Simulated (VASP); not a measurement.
# Si107C111 (a cell with a defect) in VASP: single point with r2SCAN

Aim: the single point of Si107C111 (a cell with a defect) with r2SCAN.

All numbers are computed with VASP 6.6.1; they aren't measurements. Logs are shortened: lines on timing, memory, paths and dates and some standing lists are left out, and cuts for length are marked.

### Step 1. The cell of the first run

The cell holds a defect, 218 atoms: a = 13.069 Å, b = 13.069 Å, c = 13.069 Å, α = 90.00°, β = 90.00°, γ = 90.00°.

### Step 2. Single point, r2SCAN

Input file POSCAR:

```
Si107C111
1.0
   13.0689903158      0.0000000000      0.0000000000
    0.0000000000     13.0689903158      0.0000000000
    0.0000000000      0.0000000000     13.0689903158
C Si
111 107
Direct
    0.0000000000      0.0513462341      0.0000000000
    0.0782684113      0.0984286811      0.0782684113
    0.0828243727      0.0834255973      0.4161077399
    0.0843726011      0.0841843980      0.7503715268
    0.0835337311      0.4176849974      0.0835337311
    0.0834166093      0.4170308524      0.4168816884
[... 210 lines left out ...]
    0.8320852672      0.8325064093      0.3351068904
    0.8340829882      0.8342395736      0.6678937692
```

Input file INCAR.step1:

```
SYSTEM = Si107C111
PREC     = Accurate       ! precision mode
ENCUT    = 520            ! plane-wave cutoff, eV
ISMEAR   = 0              ! smearing method
SIGMA    = 0.01           ! smearing width, eV
LREAL    = Auto         
LASPH    = .TRUE.         ! aspherical terms in the spheres
NELM     = 60             ! most SCF steps
NBANDS   = 551            ! bands
GGA      = PE             ! functional
ALGO     = Normal         ! electronic algorithm
EDIFF    = 1E-4           ! SCF threshold, eV
LWAVE    = .TRUE.         ! write WAVECAR
LCHARG   = .FALSE.        ! write CHGCAR
LUSENCCL = .FALSE.
```

Input file INCAR.step2:

```
SYSTEM = Si107C111
PREC     = Accurate       ! precision mode
ENCUT    = 520            ! plane-wave cutoff, eV
EDIFF    = 1E-6           ! SCF threshold, eV
ISMEAR   = 0              ! smearing method
SIGMA    = 0.01           ! smearing width, eV
LREAL    = Auto         
LASPH    = .TRUE.         ! aspherical terms in the spheres
NELM     = 60             ! most SCF steps
ALGO     = Normal         ! electronic algorithm
ISIF     = 2              ! what is computed and relaxed
LWAVE    = .FALSE.        ! write WAVECAR
LCHARG   = .FALSE.        ! write CHGCAR
METAGGA  = R2SCAN         ! meta-GGA
LMIXTAU  = .TRUE.       
NBANDS   = 551            ! bands
ISTART   = 1            
LUSENCCL = .FALSE.
```

Input file KPOINTS:

```
Automatic mesh
0
G
  1 1 1
  0 0 0
```

Potentials or basis: VASP PAW PBE potentials, release 64 (C, Si).

The run is started by

```sh
> cat potpaw_PBE.64/C/POTCAR potpaw_PBE.64/Si/POTCAR > POTCAR
> cp INCAR.step1 INCAR
> mpirun -np 1 vasp_gam > vasp.out
> cp INCAR.step2 INCAR
> mpirun -np 1 vasp_gam > vasp.out
```

OUTCAR:

```text
SYSTEM = Si107C111
   PREC = Accurate
   ENCUT = 520
   EDIFF = 1E-6
   ISMEAR = 0
   LREAL = Auto
   LASPH = .TRUE.
   NELM = 60
   ISIF = 2
   METAGGA = R2SCAN
   ISTART = 1

 ion  position               nearest neighbor table
   1  0.000  0.051  0.000- 110 1.46 111 1.46   2 1.57  76 1.57
   2  0.078  0.098  0.078-   1 1.57 138 1.86 192 1.86 165 1.97
   3  0.083  0.083  0.416- 166 1.89 193 1.89 139 1.89 112 1.89
   4  0.084  0.084  0.750- 167 1.89 113 1.89 194 1.89 140 1.90
   5  0.084  0.418  0.084- 114 1.88 168 1.88 141 1.89 195 1.89
   6  0.083  0.417  0.417- 115 1.88 142 1.88 169 1.88 196 1.89
[... 101 lines left out ...]
 108  0.916  0.917  0.417- 217 1.89 184 1.89 112 1.89 145 1.89
 109  0.919  0.917  0.752- 146 1.88 113 1.89 185 1.90 218 1.90
 110  0.035  0.951  0.965- 111 1.29  37 1.39   1 1.46 146 2.46 198 2.46
 111  0.965  0.951  0.035- 110 1.29 107 1.39   1 1.46 144 2.46 216 2.46
 112  0.999  0.000  0.333-  74 1.89 108 1.89   3 1.89  35 1.89 183 3.07 184 3.08 199 3.08 211 3.08
                           193 3.08 139 3.08 165 3.09 145 3.09 144 3.09 166 3.09 217 3.09 138 3.11
 113  0.001  0.000  0.667-   4 1.89  36 1.89  75 1.89 109 1.89 167 3.07 166 3.08 218 3.08 194 3.08
                           212 3.08 139 3.08 185 3.09 145 3.09 146 3.09 184 3.09 200 3.09 140 3.11
 114  0.000  0.335  0.000-   5 1.88  79 1.88  31 1.89 101 1.89 138 3.06 140 3.06 192 3.06 210 3.06
                           141 3.07 195 3.07 143 3.07 213 3.07 168 3.08 188 3.08 186 3.11 170 3.11
 115  1.000  0.335  0.334-  29 1.87   6 1.88  77 1.89 102 1.89 138 3.03 142 3.05 169 3.07 214 3.07
                           196 3.07 187 3.07 141 3.08 139 3.08 193 3.08 186 3.09 211 3.09 168 3.09
 116  0.000  0.335  0.666- 103 1.87  78 1.88   7 1.89  30 1.89 140 3.03 142 3.05 187 3.07 197 3.07
                           215 3.07 169 3.07 143 3.08 139 3.08 212 3.08 170 3.09 194 3.09 188 3.09
 117  0.000  0.666  0.000-   8 1.88  82 1.88  34 1.89 104 1.89 141 3.07 143 3.07 195 3.07 213 3.07
                           171 3.08 191 3.08 144 3.08 198 3.08 146 3.08 216 3.08 189 3.11 173 3.11
 118  1.000  0.665  0.336-  80 1.86 105 1.87   9 1.89  32 1.89 144 3.01 142 3.05 172 3.06 214 3.06
                           190 3.07 196 3.07 141 3.07 145 3.08 189 3.10 217 3.10 199 3.10 171 3.11
 119  0.000  0.665  0.664-  10 1.86  33 1.87  81 1.89 106 1.89 146 3.01 142 3.05 190 3.06 197 3.06
                           172 3.07 215 3.07 143 3.07 145 3.08 173 3.10 200 3.10 218 3.10 191 3.11
 120  0.333  0.000  0.999-  58 1.89  46 1.89  11 1.89  89 1.89 167 3.07 176 3.08 153 3.08 149 3.08
                           147 3.08 201 3.08 165 3.09 207 3.09 198 3.09 174 3.09 155 3.09 192 3.11
 121  0.331  0.001  0.331-  44 1.89  90 1.89  12 1.90  56 1.91 153 3.07 199 3.07 193 3.07 147 3.07
                           166 3.08 174 3.08 202 3.09 148 3.09 154 3.09 208 3.09 175 3.12
 122  0.335  0.000  0.665-  91 1.86  45 1.87  57 1.89  13 1.89 167 3.00 175 3.04 154 3.07 209 3.07
                           203 3.07 148 3.07 166 3.09 176 3.09 155 3.10 200 3.10 194 3.10 149 3.10
 123  0.334  0.335  1.000-  83 1.87  14 1.88  61 1.89  40 1.89 192 3.03 204 3.05 177 3.07 152 3.07
                           150 3.07 179 3.07 195 3.08 201 3.08 147 3.08 170 3.09 149 3.09 168 3.09
 124  0.333  0.333  0.333-  38 1.88  84 1.88  59 1.88  15 1.89 169 3.07 177 3.07 148 3.07 202 3.07
                           168 3.08 150 3.08 196 3.08 205 3.08 151 3.08 193 3.08 147 3.08 178 3.08
 125  0.334  0.334  0.666-  85 1.88  39 1.88  60 1.89  16 1.89 178 3.07 170 3.07 194 3.08 149 3.08
                           151 3.08 206 3.08 203 3.08 148 3.08 152 3.08 197 3.08 169 3.08 179 3.08
 126  0.336  0.665  1.000-  64 1.86  43 1.87  17 1.89  86 1.89 198 3.01 204 3.05 180 3.06 152 3.06
                           182 3.07 150 3.07 195 3.07 207 3.08 173 3.10 155 3.10 153 3.10 171 3.11
 127  0.333  0.667  0.333-  41 1.88  87 1.88  18 1.89  62 1.89 172 3.07 180 3.07 171 3.07 154 3.08
                           208 3.08 196 3.08 150 3.08 205 3.08 151 3.08 181 3.09 153 3.09 199 3.09
 128  0.334  0.667  0.666-  42 1.88  88 1.88  19 1.89  63 1.89 181 3.06 173 3.07 155 3.07 200 3.07
                           151 3.08 206 3.08 152 3.08 197 3.08 154 3.08 209 3.08 172 3.09 182 3.09
 129  0.667  0.000  0.001-  20 1.89  98 1.89  67 1.89  55 1.89 183 3.07 174 3.08 164 3.08 156 3.08
                           158 3.08 201 3.08 185 3.09 207 3.09 216 3.09 176 3.09 162 3.09 210 3.11
 130  0.665  0.000  0.335-  53 1.86  99 1.87  21 1.89  65 1.89 183 3.00 175 3.04 163 3.07 208 3.07
                           202 3.07 157 3.07 174 3.09 184 3.09 162 3.10 217 3.10 211 3.10 156 3.10
 131  0.669  0.001  0.669-  54 1.89 100 1.89  66 1.90  22 1.91 164 3.07 218 3.07 212 3.07 158 3.07
                           176 3.08 184 3.08 203 3.09 157 3.09 163 3.09 209 3.09 175 3.12
 132  0.666  0.335  0.000-  49 1.87  70 1.88  23 1.89  92 1.89 210 3.03 204 3.05 179 3.07 159 3.07
                           161 3.07 177 3.07 213 3.08 201 3.08 158 3.08 186 3.09 156 3.09 188 3.09
 133  0.666  0.334  0.334-  47 1.88  93 1.88  68 1.89  24 1.89 178 3.07 186 3.07 211 3.08 156 3.08
                           205 3.08 160 3.08 157 3.08 202 3.08 159 3.08 214 3.08 177 3.08 187 3.08
 134  0.667  0.333  0.667-  48 1.88  94 1.88  25 1.88  69 1.89 179 3.07 187 3.07 157 3.07 203 3.07
                           188 3.08 161 3.08 215 3.08 206 3.08 160 3.08 212 3.08 158 3.08 178 3.08
 135  0.664  0.665  0.000-  26 1.86  95 1.87  73 1.89  52 1.89 216 3.01 204 3.05 182 3.06 159 3.06
                           180 3.07 161 3.07 213 3.07 207 3.08 189 3.10 162 3.10 164 3.10 191 3.11
 136  0.666  0.667  0.334-  96 1.88  50 1.88  71 1.89  27 1.89 181 3.06 189 3.07 162 3.07 217 3.07
                           205 3.08 160 3.08 214 3.08 159 3.08 163 3.08 208 3.08 180 3.09 190 3.09
 137  0.667  0.667  0.667-  51 1.88  97 1.88  72 1.89  28 1.89 182 3.07 190 3.07 191 3.07 163 3.08
                           209 3.08 161 3.08 215 3.08 160 3.08 206 3.08 181 3.09 164 3.09 218 3.09
 138  0.998  0.173  0.168-   2 1.86  29 1.87 101 1.87  74 1.90 115 3.03 186 3.04 211 3.05 168 3.06
[... 248 lines left out ...]
   dimension x,y,z NGX =    98 NGY =   98 NGZ =   98
   dimension x,y,z NGXF=   196 NGYF=  196 NGZF=  196
   ions per type =             111 107
   NGX,Y,Z   is equivalent  to a cutoff of  12.47, 12.47, 12.47 a.u.
   NGXF,Y,Z  is equivalent  to a cutoff of  24.93, 24.93, 24.93 a.u.
 SYSTEM =  Si107C111
   PREC   = accura    normal or accurate (medium, high low for compatibility)
   ISTART =      1    job   : 0-new  1-cont  2-samecut
   ICHARG =      0    charge: 1-file 2-atom 10-const
   ISPIN  =      1    spin polarized calculation?
   LNONCOLLINEAR =      F non collinear calculations
   LSORBIT =      F    spin-orbit coupling
   LASPH  =      T    aspherical Exc in radial PAW
   ENCUT  =  520.0 eV  38.22 Ry    6.18 a.u.  24.30 24.30 24.30*2*pi/ulx,y,z
   NELM   =     60;   NELMIN=  2; NELMDL=  0     # of ELM steps
   EDIFF  = 0.1E-05   stopping-criterion for ELM
   LREAL  =      T    real-space projection
   EDIFFG = 0.1E-04   stopping-criterion for IOM
   NSW    =      0    number of steps for IOM
   IBRION =     -1    ionic relax: 0-MD 1-quasi-New 2-CG
   NFREE  =      0    steps in history (QN), initial steepest desc. (CG)
   ISIF   =      2    stress and relaxation
   ISYM   =      2    0-nonsym 1-usesym 2-fastsym
   POTIM  = 0.5000    time-step for ionic-motion
   TEBEG  =    0.0;   TEEND  =   0.0 temperature during run
   PSTRESS=    0.0 pullay stress
   NELECT =     872.0000    total number of electrons
   NUPDOWN=      -1.0000    fix difference up-down
   EMIN   =  10.00;   EMAX   =-10.00  energy-range for DOS
   EFERMI =   0.00;   METHOD = LEGACY
   ISMEAR =     0;   SIGMA  =   0.01  broadening in eV -4-tet -1-fermi 0-gaus
   EFERMI_NEDOS =   21; number of points for ismear=-14 and -15
   IALGO  =     38    algorithm
   IMIX   =      4    mixing-type and parameters
     AMIX     =   0.40;   BMIX     =  1.00
     AMIX_MAG =   1.60;   BMIX_MAG =  1.00
  volume/ion in A,a.u.               =      10.24        69.10
  Fermi-wavevector in a.u.,A,eV,Ry     =   1.196754  2.261537 19.486544  1.432221
  Thomas-Fermi vector in A             =   2.332686
   LORBIT       =      0    0 simple, 1 ext, 2 COOP (PROOUT), +10 PAW based schemes
   METAGGA = R2SCAN    functional components
   LHFCALC =     F    Hartree Fock is set to
   AEXX    =    0.0000 exact exchange contribution
   IVDW    =     0    specifies the selected vdW correction
   LEPSILON=     F    determine dielectric tensor
   LRPA    =     F    only Hartree local field effects (RPA)
 non-spin polarized calculation
 Gauss-broadening in eV      SIGMA  =   0.01
  energy-cutoff  :      520.00
  volume of cell :     2232.16
 maximum number of plane-waves:     30123
 NGX is ok and might be reduce to    98
   NGX = 49   NGY = 49   NGZ = 49

 number of electron     872.0000008 magnetization

 Free energy of the ion-electron system (eV)
  ---------------------------------------------------
  ext. energy  EPLUGINS =         0.00000000
  ---------------------------------------------------
  free energy    TOTEN  =     -2099.84662193 eV

  energy without entropy =    -2099.84662193  energy(sigma->0) =    -2099.84662193

 E-fermi :   8.2707     XC(G=0): -11.9626

 val. band max:        8.1914438388   @ k =   0.0000   0.0000   0.0000
 cond. band min:       9.7811597070   @ k =   0.0000   0.0000   0.0000
 fundamental gap:      1.5897158682
 Fermi energy:         8.2707314312

 k-point     1 :       0.0000    0.0000    0.0000
  band No.  band energies     occupation
      1     -11.5153      2.00000
      2      -8.1706      2.00000
      3      -7.6929      2.00000
      4      -7.6171      2.00000
      5      -7.4546      2.00000
      6      -7.4515      2.00000
[... 440 lines left out ...]
    447      12.2185      0.00000
    448      12.2336      0.00000
 [bands above 448 left out]

------------------------ aborting loop because EDIFF is reached ----------------------------------------

  FORCE on cell =-STRESS in cart. coord.  units (eV):
  Direction    XX          YY          ZZ          XY          YZ          ZX
  --------------------------------------------------------------------------------------
  -------------------------------------------------------------------------------------
  Total        8.5764702     22.4961174      8.5764702      0.0000000      0.0000000    -17.5848611
  in kB        6.1559213     16.1470073      6.1559213      0.0000000      0.0000000    -12.6218616
  external PRESSURE =       9.4862833 kB  Pullay stress =       0.0000000 kB

 VOLUME and BASIS-vectors are now :
 -----------------------------------------------------------------------------
  energy-cutoff  :      520.00
  volume of cell :     2232.16
      direct lattice vectors                 reciprocal lattice vectors
    13.068990316  0.000000000  0.000000000     0.076517005  0.000000000  0.000000000
     0.000000000 13.068990316  0.000000000     0.000000000  0.076517005  0.000000000
     0.000000000  0.000000000 13.068990316     0.000000000  0.000000000  0.076517005

 POSITION                                       TOTAL-FORCE (eV/Angst)
 -----------------------------------------------------------------------------------
      0.00000      0.67104      0.00000         0.000000      0.138953      0.000000
      1.02289      1.28636      1.02289         0.026132      0.009183      0.026132
      1.08243      1.09029      5.43811         0.001877      0.005957     -0.008923
      1.10266      1.10021      9.80660         0.007863      0.005714      0.004116
      1.09170      5.45872      1.09170         0.004090      0.004378      0.004090
      1.09017      5.45017      5.44822         0.001408      0.001462      0.000688
[... 210 lines left out ...]
     10.87451     10.88002      4.37951        -0.000701     -0.002922     -0.002483
     10.90062     10.90267      8.72870        -0.003725     -0.002813     -0.000895
 -----------------------------------------------------------------------------------
    total drift:                               -0.000000      0.052849     -0.000002

  FREE ENERGIE OF THE ION-ELECTRON SYSTEM (eV)
  ---------------------------------------------------
  free  energy   TOTEN  =     -2099.8466219269 eV

  energy  without entropy=    -2099.8466219269  energy(sigma->0) =    -2099.84662193
```

Run time: 13 min. Hardware: 1 × NVIDIA H100 80GB with 1 thread of Intel Xeon 8481C, shared host; peak memory 2.4 GiB.

Results:

```yaml
Free_energy: -2099.8466 eV
Pressure: 0.9 GPa
Largest_force: 0.139 eV/Å
Band_gap_on_the_k_mesh: 1.59 eV
```

Caveat: the k points lie up to 0.48 Å⁻¹ apart; the PAW data sets were made with another functional, which shifts forces and pressure a little.
